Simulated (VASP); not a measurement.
# HC18F in VASP: a series of runs, part 2 of 3

VASP 6.6.1. The steps go on from the part before.

## Step 3: Single point, PBE+D3(BJ)

The input, INCAR:

```
SYSTEM = HC18F
PREC     = Accurate       ! precision mode
ENCUT    = 1010           ! plane-wave cutoff, eV
EDIFF    = 1E-6           ! SCF threshold, eV
ISMEAR   = 0              ! smearing method
SIGMA    = 0.02           ! smearing width, eV
LREAL    = Auto         
LASPH    = .TRUE.         ! aspherical terms in the spheres
NELM     = 120            ! most SCF steps
ALGO     = Normal         ! electronic algorithm
ISIF     = 2              ! what is computed and relaxed
LWAVE    = .FALSE.        ! write WAVECAR
LCHARG   = .FALSE.        ! write CHGCAR
GGA      = PE             ! functional
IVDW     = 12             ! dispersion correction
NBANDS   = 56             ! bands
GGA_COMPAT= .FALSE.      
NELMDL   = -8
```

The input, KPOINTS:

```
Automatic mesh
0
G
  2 2 1
  0 0 0
```

The input, POSCAR:

```
HC18F
1.0
    7.3980000000      0.0000000000      0.0000000000
   -3.6990000000      6.4068560000      0.0000000000
    0.0000000000      0.0000000000     11.0000000000
C F H
18 1 1
Direct
   -0.0109355448     -0.0062698459      0.0781950909
    0.2112537255      0.1048002328      0.0781971818
   -0.0122017204      0.3281686056      0.0781423636
    0.2122963002      0.4404547254      0.0780018182
   -0.0097599370      0.6626423319      0.0782600000
    0.2100526388      0.7727089543      0.0781957273
    0.3211658821     -0.0051421477      0.0782600909
    0.5457021090      0.1071987571      0.0782192727
    0.3234641653      0.3292476060      0.0780680000
    0.5433152327      0.4389878593      0.0783489091
    0.3220115231      0.6602506752      0.0782297273
    0.5444729754      0.7716115361      0.0786753636
    0.6569795992     -0.0037107124      0.0783551818
    0.8767812106      0.1060328186      0.0781769091
    0.6557126169      0.3269594322      0.0782572727
    0.8779199320      0.4381404858      0.0783266364
    0.6546439039      0.6614197354      0.0788335455
    0.8793926405      0.7739829021      0.0784283636
    0.5742347835      0.6995944657      0.3669290909
    0.5755766822      0.6924347917      0.2817781818
```

Potentials or basis: VASP PAW PBE potentials, release 64 (C_h, F_h, H_h).

Started as:

```
> cat potpaw_PBE.64/C_h/POTCAR potpaw_PBE.64/F_h/POTCAR potpaw_PBE.64/H_h/POTCAR > POTCAR
> mpirun -np 1 vasp_std > vasp.out
```

OUTCAR:

```text
SYSTEM = HC18F
   PREC = Accurate
   ENCUT = 1010
   EDIFF = 1E-6
   ISMEAR = 0
   LREAL = Auto
   LASPH = .TRUE.
   NELM = 120
   ISIF = 2
   GGA = PE
   IVDW = 12
   NELMDL = -8
 IVDW          = 12

 ion  position               nearest neighbor table
   1  0.989  0.994  0.078-  18 1.41   2 1.42  14 1.44
   2  0.211  0.105  0.078-   7 1.41   1 1.42   9 1.44
   3  0.988  0.328  0.078-  16 1.41  14 1.42   4 1.44
   4  0.212  0.440  0.078-  11 1.41   9 1.42   3 1.44
   5  0.990  0.663  0.078-   6 1.41  18 1.42  16 1.44
   6  0.210  0.773  0.078-   5 1.41   7 1.42  11 1.44
[... 10 lines left out ...]
  17  0.655  0.661  0.079-  12 1.41  10 1.43  18 1.44
  18  0.879  0.774  0.078-   1 1.41   5 1.42  17 1.44
  19  0.574  0.700  0.367-  20 0.94
  20  0.576  0.692  0.282-  19 0.94

  LATTYP: Found a hexagonal cell.
 ALAT       =     7.3980000000
 C/A-ratio  =     1.4868883482

  Lattice vectors:

 A1 = (   7.3980000000,   0.0000000000,   0.0000000000)
 A2 = (  -3.6990000000,   6.4068560000,   0.0000000000)
[... 196 lines left out ...]
 fundamental gap:      0.1955391286
 Fermi energy:        -1.5085240259

 k-point     1 :       0.0000    0.0000    0.0000
  band No.  band energies     occupation
      1     -26.4646      2.00000
      2     -21.0430      2.00000
      3     -18.5611      2.00000
      4     -18.5129      2.00000
      5     -18.4732      2.00000
      6     -18.4470      2.00000
[... 209 lines left out ...]
     51       4.5915      0.00000
     52       4.7915      0.00000
 [bands above 52 left out]

------------------------ aborting loop because EDIFF is reached ----------------------------------------

 Edisp (eV)   -1.69823

 E8    (eV) :    -0.5209

  FORCE on cell =-STRESS in cart. coord.  units (eV):
  Direction    XX          YY          ZZ          XY          YZ          ZX
  --------------------------------------------------------------------------------------
  -------------------------------------------------------------------------------------
  Total       0.37557     0.43415    -0.27758    -0.00080     0.01134     0.01579
  in kB       1.15412     1.33412    -0.85300    -0.00246     0.03483     0.04851
  external pressure =        0.55 kB  Pullay stress =        0.00 kB

 VOLUME and BASIS-vectors are now :
 -----------------------------------------------------------------------------
  energy-cutoff  :     1010.00
  volume of cell :      521.38
      direct lattice vectors                 reciprocal lattice vectors
     7.398000000  0.000000000  0.000000000     0.135171668  0.078041398  0.000000000
    -3.699000000  6.406856000  0.000000000     0.000000000  0.156082796  0.000000000
     0.000000000  0.000000000 11.000000000     0.000000000  0.000000000  0.090909091

 POSITION                                       TOTAL-FORCE (eV/Angst)
 -----------------------------------------------------------------------------------
      3.64129      6.36669      0.86015        -0.003443      0.014220      0.006118
      1.17520      0.67144      0.86017         0.003628     -0.015040     -0.007038
      6.09384      2.10253      0.85957        -0.002893      0.014779      0.001115
     -0.05867      2.82193      0.85802         0.002082     -0.016000      0.007505
      4.87468      4.24545      0.86086        -0.003212      0.011414      0.008178
     -1.30428      4.95064      0.86015         0.002317     -0.015521      0.005697
[... 12 lines left out ...]
      1.66039      4.48220      4.03622         0.000728     -0.014075     -0.025279
      1.69680      4.43633      3.09956         0.006921      0.025260     -0.001892
 -----------------------------------------------------------------------------------
    total drift:                                0.000552     -0.001248     -0.002193

  FREE ENERGIE OF THE ION-ELECTRON SYSTEM (eV)
  ---------------------------------------------------
  free  energy   TOTEN  =      -175.6530023665 eV

  energy  without entropy=     -175.6530023665  energy(sigma->0) =     -175.65300237
```

Run time: 10 min. Hardware: 1 thread of Intel Xeon 6975P-C (Granite Rapids), shared host; peak memory 1.4 GiB.

What came out:

- Free energy: -175.6530 eV
- Largest force: 0.029 eV/Å
- Band gap on the k mesh: 0.20 eV
- Dispersion energy per atom: -0.085 eV

Forces on the atoms (eV/Å):
```
C   -0.003  0.014  0.006
C    0.004 -0.015 -0.007
C   -0.003  0.015  0.001
C    0.002 -0.016  0.008
C   -0.003  0.011  0.008
C    0.002 -0.016  0.006
C   -0.003  0.014 -0.002
C    0.001 -0.015  0.007
C   -0.001  0.010  0.004
C    0.001 -0.015  0.002
C   -0.002  0.014 -0.004
C    0.003 -0.011  0.005
C   -0.001  0.013 -0.003
C    0.001 -0.015  0.004
C   -0.004  0.015  0.008
C    0.003 -0.014 -0.010
C   -0.005  0.014 -0.006
C    0.000 -0.016  0.002
F    0.001 -0.014 -0.025
H    0.007  0.025 -0.002
```

Caveat: the k points lie up to 0.49 Å⁻¹ apart; there is no dipole correction, which matters where the two faces differ.

## Step 4: Single point, PBE+D3(BJ)

The input, INCAR:

```
SYSTEM = HC18F
  ALGO = Normal
  EDIFF = 1E-6
  ENCUT = 1010
  GGA = PE
  GGA_COMPAT = .False.
  ISIF = 2
  ISMEAR = 0
  IVDW = 12
  LASPH = .True.
  LCHARG = .False.
  LREAL = Auto
  LWAVE = .False.
  NBANDS = 56
  NELM = 120
  NELMDL = -8
  PREC = Accurate
  SIGMA = 0.02
```

The input, KPOINTS:

```
k-points
0
Gamma
  2 2 1
  0 0 0
```

The input, POSCAR:

```
HC18F
1.0
    7.3980000000      0.0000000000      0.0000000000
   -3.6990000000      6.4068560000      0.0000000000
    0.0000000000      0.0000000000     11.0000000000
C F H
18 1 1
Direct
   -0.0082874440     -0.0039106545      0.0821694545
    0.2118240053      0.1063346827      0.0821053636
   -0.0084242836      0.3293409435      0.0821818182
    0.2116360760      0.4393613654      0.0823468182
   -0.0083621662      0.6627325478      0.0821502727
    0.2116536834      0.7731408354      0.0824200000
    0.3250133291     -0.0038811548      0.0820890909
    0.5451888834      0.1063707378      0.0820929091
    0.3250248220      0.3293348563      0.0819831818
    0.5452064319      0.4396115661      0.0818700909
    0.3248229848      0.6626543503      0.0828847273
    0.5454220436      0.7731344360      0.0826340909
    0.6585067822     -0.0036741890      0.0823245455
    0.8785252647      0.1063324976      0.0820953636
    0.6583511620      0.3293606099      0.0820466364
    0.8784605420      0.4396618248      0.0822569091
    0.6585821507      0.6626549746      0.0821243636
    0.8786149518      0.7730852699      0.0820593636
    0.4398841750      0.7024915185      0.3744838182
    0.4255600711      0.6850274144      0.2899236364
```

Started as:

```
> cat potpaw_PBE.64/C_h/POTCAR potpaw_PBE.64/F_h/POTCAR potpaw_PBE.64/H_h/POTCAR > POTCAR
> mpirun -np 1 vasp_std > vasp.out
```

Run time: 30 min. Hardware: 1 thread of AMD EPYC 7R43 (Zen 3), shared host; peak memory 1.4 GiB.

It converged, with:

```yaml
Free_energy: -175.6343 eV
Largest_force: 0.047 eV/Å
Band_gap_on_the_k_mesh: 0.14 eV
Dispersion_energy_per_atom: -0.085 eV
```

Forces in eV/Å, atoms in the order of the input:
```
C   -0.021 -0.011 -0.004
C    0.022  0.006 -0.007
C   -0.021 -0.010  0.011
C    0.021  0.007 -0.002
C   -0.019 -0.010  0.010
C    0.023  0.007 -0.002
C   -0.018 -0.010  0.009
C    0.020  0.008  0.003
C   -0.019 -0.012  0.003
C    0.019  0.009  0.010
C   -0.017 -0.009  0.000
C    0.020  0.008  0.008
C   -0.020 -0.008 -0.007
C    0.021  0.010  0.012
C   -0.021 -0.008  0.002
C    0.022  0.009 -0.011
C   -0.021 -0.009 -0.006
C    0.021  0.006  0.009
F    0.001 -0.025 -0.027
H   -0.015  0.043 -0.012
```

Levels at points of the mesh, in eV from the valence-band top:
```csv
k point,band 36,band 37,band 38,band 39,band 40,band 41,band 42,band 43,band 44,band 45
"(0.00, 0.00, 0.00)",-4.44,-3.18,-2.80,-0.05,0.00,0.14,0.17,3.36,4.74,4.88
"(0.50, 0.00, 0.00)",-2.64,-2.60,-2.59,-2.56,-2.20,1.58,2.57,2.59,2.60,2.64
"(0.00, 0.50, 0.00)",-2.66,-2.60,-2.55,-2.53,-2.32,1.80,2.45,2.51,2.65,2.69
"(0.50, 0.50, 0.00)",-2.65,-2.60,-2.55,-2.53,-2.34,1.83,2.45,2.52,2.63,2.67
```

Caveat: the k points lie up to 0.49 Å⁻¹ apart; there is no dipole correction, which matters where the two faces differ.

(Part 2 of 3 ends here.)
